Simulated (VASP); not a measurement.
Runs of VASP 6.6.1 on CaSe. Symmetry: Pm-3m, No. 221, cubic system. Conventional cell: a = 3.635 Å, b = 3.635 Å, c = 3.635 Å, α = 90.00°, β = 90.00°, γ = 90.00°. Within 4.1 Å of Ca (site symmetry m-3m) lie 8 Se at 3.15 Å and 6 Ca at 3.63 Å. Within 4.1 Å of Se (site symmetry m-3m) lie 8 Ca at 3.15 Å and 6 Se at 3.63 Å. 

```csv
level,smearing,share of exact exchange,screening parameter,gap on the mesh (eV),pressure (GPa)
HSE06,methfessel-paxton 0.5 eV,0.25,0.2079 1/Å,1.54,(a)
PBE-based screened hybrid with 5 % exact exchange,gaussian 0.01 eV,0.05,0.1 1/Å,0.95,1.0
PBE-based screened hybrid with 50 % exact exchange,gaussian 0.01 eV,0.5,0.5 1/Å,1.51,0.2
HSE06,gaussian 0.2 eV,0.25,0.2079 1/Å,1.54,(b)
```

Alike in all rows: task single point; potentials or basis VASP PAW PBE potentials, release 64 (Ca_sv, Se); no spin polarisation; cell as given; k mesh 4 × 4 × 4; cutoff (eV) 520.

Fill in the values left out.

(a) 0.4; (b) 0.5.

Caveats: all runs use coarse meshes; the structure was generated, so it needn't be the stable form of CaSe; the PAW data sets were made with another functional, which shifts forces and pressure a little.

A k mesh can miss the band edges, and the runs leave out spin-orbit coupling on Se.

Timing: 4 timed runs behind this (inputs of 2 atoms) took 3.9 to 7.6 min of wall time each, on one MPI rank of Intel Xeon Platinum 8559C (Emerald Rapids). Launch command: `mpirun -np 1 vasp_std > vasp.out`. The hosts were shared with other jobs, which can slow a run.
